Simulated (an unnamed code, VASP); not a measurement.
**One calculation of Ge, two programs**

File INCAR:

```
SYSTEM = Ge
PREC = Accurate ; ENCUT = 520
EDIFF = 1E-6 ; ISMEAR = -1
SIGMA = 0.05 ; LREAL = .False.
LASPH = .True. ; NELM = 100
ALGO = Normal ; ISIF = 2
LWAVE = .False. ; LCHARG = .False.
GGA = PS ; NBANDS = 36
```

KPOINTS

```
Automatic mesh
0
Gamma
  11 11 6
  0 0 0
```

The input POSCAR:

```
Ge
1.0
    3.9576099847      0.0000000000      0.0000000000
   -1.9788049924      3.4273907850      0.0000000000
    0.0000000000      0.0000000000      6.5993779500
Ge
4
Direct
    0.6666666667      0.3333333333      0.0629012500
    0.3333333333      0.6666666667      0.5629012500
    0.6666666667      0.3333333333      0.4370987500
    0.3333333333      0.6666666667      0.9370987500
```

Input for the unnamed code:

```yaml
crystal:
  lattice:
    - [3.9576099847, 0.0, 0.0]
    - [-1.9788049924, 3.427390785, 0.0]
    - [0.0, 0.0, 6.59937795]
  atoms:
    - { symbol: Ge, position: [0.6666666667, 0.3333333333, 0.06290125] }
    - { symbol: Ge, position: [0.3333333333, 0.6666666667, 0.56290125] }
    - { symbol: Ge, position: [0.6666666667, 0.3333333333, 0.43709875] }
    - { symbol: Ge, position: [0.3333333333, 0.6666666667, 0.93709875] }
kpoints:
  mp_grid: { grid: [11, 11, 6] }
  band_path:
    path:
      - [0.0, 0.0, 0.0]
      - [0.5, 0.0, 0.0]
      - [0.3333333333, 0.3333333333, 0.0]
      - [0.0, 0.0, 0.0]
      - [0.0, 0.0, 0.5]
      - [0.5, 0.0, 0.5]
      - [0.3333333333, 0.3333333333, 0.5]
      - [0.0, 0.0, 0.5]
      - [0.5, 0.0, 0.5]
    npoints: 5
scf:
  occupations: { method: fermi_dirac, width: 0.05 }
hamiltonian:
  xc: pbesol
  pseudopotentials: { kind: all_electron, lapw: { basis_error: 0.001 } }
output:
  forces: true
  stress: true
  eigenvalues: true
```

Change from the starting cell: equal xx and yy strain of -1 %.

Alike in both runs: task single point; functional PBEsol; k mesh 11 × 11 × 6; occupations fermi-dirac, width 0.05 eV; no spin polarisation.

|  | VASP | unnamed code |
| --- | --- | --- |
| version | VASP 6.6.1 | unnamed code |
| potentials or method | VASP PAW PBE potentials, release 64 (Ge_d), cutoff 520 eV | all-electron LAPW, scalar-relativistic |

The unnamed code gave:

| Item | Value |
| --- | --- |
| pressure (GPa) | 1.4 |
| traceless stress, the component that is largest in VASP (GPa) | -1.28 |
| rms of the force components (eV/Å) | 0.061 |

Q: Which values does VASP return?

A: Pressure (GPa): 1.2; traceless stress, the component that is largest in VASP (GPa): -1.29; rms of the force components (eV/Å): 0.060.

VASP's potentials were made for PBE, not for PBEsol. Atom by atom the forces differ by 0.001 eV/Å (rms over components). The unnamed code ran all-electron here, and VASP with PAW potentials.

How long it took:

|  | unnamed code | VASP |
| --- | --- | --- |
| wall time | 82 s | not given |
| run on | 1 thread | 1 core |
| processor | Intel Xeon Platinum 8375C (Ice Lake) | Intel Xeon Platinum 8488C (Sapphire Rapids) |
| launch command | `dft run input.yaml --threads 1 --pin off --max-ram 6144MiB --backend cpu --events-out ev --progress --plain --runs-dir out` | `mpirun -np 1 vasp_std > vasp.out` |

Each time is that of a single run on a host shared with other jobs, which can slow it. A time includes anything else that the run computed. The unnamed code was a development build. These times show the scale of the cost.
